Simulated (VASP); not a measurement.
Input of a VASP 6.6.1 run:

File INCAR:

```
SYSTEM = Al3GaAs4
PREC = Accurate
ENCUT = 600
EDIFF = 1E-7
ISMEAR = 0
SIGMA = 0.01
LREAL = .FALSE.
LASPH = .TRUE.
NELM = 80
ALGO = Normal
ISIF = 3
LWAVE = .FALSE.
LCHARG = .FALSE.
GGA = PE
IBRION = 2
NSW = 80
EDIFFG = -0.001
```

Contents of KPOINTS:

```
Automatic mesh
0
G
  8 8 4
  0 0 0
```

File POSCAR:

```
Al3GaAs4
1.0
    4.0554811000      0.0000000000      0.0000000000
    0.0000000000      4.0554811000      0.0000000000
    0.0000000000      0.0000000000     11.4558324000
Al Ga As
3 1 4
Direct
    0.0000000000      0.0000000000      0.7497630000
    0.0000000000      0.0000000000      0.2502370000
    0.5000000000      0.5000000000      0.5000000000
    0.5000000000      0.5000000000      0.0000000000
    0.5000000000      0.0000000000      0.8741310000
    0.0000000000      0.5000000000      0.1258690000
    0.5000000000      0.0000000000      0.3751050000
    0.0000000000      0.5000000000      0.6248950000
```

Potentials or basis: VASP PAW PBE potentials, release 64 (Al, Ga_d, As).

Run with:

```console
$ cat potpaw_PBE.64/Al/POTCAR potpaw_PBE.64/Ga_d/POTCAR potpaw_PBE.64/As/POTCAR > POTCAR
$ mpirun -np 1 vasp_std > vasp.out
```

Q: Predict the relaxed volume.

A: 23.61 Å³/atom.

Q: Predict the band gap on the k mesh.

A: 1.26 eV.

Q: Estimate the relaxed cell.

A: a = 4.058 Å, b = 4.058 Å, c = 11.466 Å, α = 90.00°, β = 90.00°, γ = 90.00°.

Q: Estimate the space group after relaxing (to 0.1 Å).

A: P-4m2 (No. 115).

Final structure:
```yaml
crystal:
  lattice:
    - [4.05843, 0.00000, 0.00000]
    - [0.00000, 4.05843, 0.00000]
    - [0.00000, 0.00000, 11.46604]
  atoms:
    - { symbol: Al, position: [0.00000, 0.00000, 0.74974] }
    - { symbol: Al, position: [0.00000, 0.00000, 0.25026] }
    - { symbol: Al, position: [0.50000, 0.50000, 0.50000] }
    - { symbol: Ga, position: [0.50000, 0.50000, 0.00000] }
    - { symbol: As, position: [0.50000, 0.00000, 0.87409] }
    - { symbol: As, position: [0.00000, 0.50000, 0.12591] }
    - { symbol: As, position: [0.50000, 0.00000, 0.37511] }
    - { symbol: As, position: [0.00000, 0.50000, 0.62489] }
```

A k mesh can miss the band edges.

Timing: the PBE cell relaxation behind this (8 atoms in its input) took 19 min on one MPI rank of Intel Xeon 8259CL. The host was shared with other jobs.
